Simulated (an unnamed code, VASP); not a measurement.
**S in VASP and in the unnamed code**

INCAR

```
SYSTEM = S
  PREC = Accurate
  ENCUT = 520
  EDIFF = 1E-6
  ISMEAR = 0
  SIGMA = 0.15
  LREAL = .FALSE.
  LASPH = .TRUE.
  NELM = 60
  ALGO = Normal
  ISIF = 2
  LWAVE = .FALSE.
  LCHARG = .TRUE.
  GGA = PS
  LELF = .TRUE.
  LVHAR = .TRUE.
  NBANDS = 9
```

KPOINTS

```
regular mesh
0
G
  20 20 20
  0 0 0
```

The input POSCAR:

```
S
1.0
    0.0000000000      1.8946328268      1.8946328268
    1.8946328268      0.0000000000      1.8946328268
    1.8946328268      1.8946328268      0.0000000000
S
1
Direct
    0.0000000000      0.0000000000      0.0000000000
```

Input for the unnamed code:

```yaml
crystal:
  lattice:
    - [0.0, 1.8946328268, 1.8946328268]
    - [1.8946328268, 0.0, 1.8946328268]
    - [1.8946328268, 1.8946328268, 0.0]
  atoms:
    - { symbol: S, position: [0.0, 0.0, 0.0] }
basis:
  ecutwfc: 420
kpoints:
  mp_grid: { grid: [20, 20, 20] }
hamiltonian:
  xc: pbesol
scf:
  occupations: { method: gaussian, width: 0.15 }
output:
  forces: true
  stress: true
  eigenvalues: true
```

Change from the starting cell: strain -0.050 along x and y, -0.050 along z, atoms carried along.

Alike in both runs: task single point; functional PBEsol; k mesh 20 × 20 × 20; occupations gaussian, width 0.15 eV; no spin polarisation.

|  | VASP | unnamed code |
| --- | --- | --- |
| version | VASP 6.6.1 | unnamed code |
| potentials or method | VASP PAW PBE potentials, release 64 (S) | scalar-relativistic, plane waves, PAW |
| plane-wave cutoff (eV) | 520 | 420 |
| valence electrons in the cell | 6 | 6 |

```csv
,VASP,unnamed code,unnamed code less VASP
gap on the k mesh at the Fermi level (eV),none,none,-
pressure (GPa),10.7,10.7,-0.07
```

VASP's potentials were made for PBE, not for PBEsol. A gap of «none» marks a metal or a gap that the smearing closes. With one functional, cell and mesh, what is left measures potentials, basis and numerics.
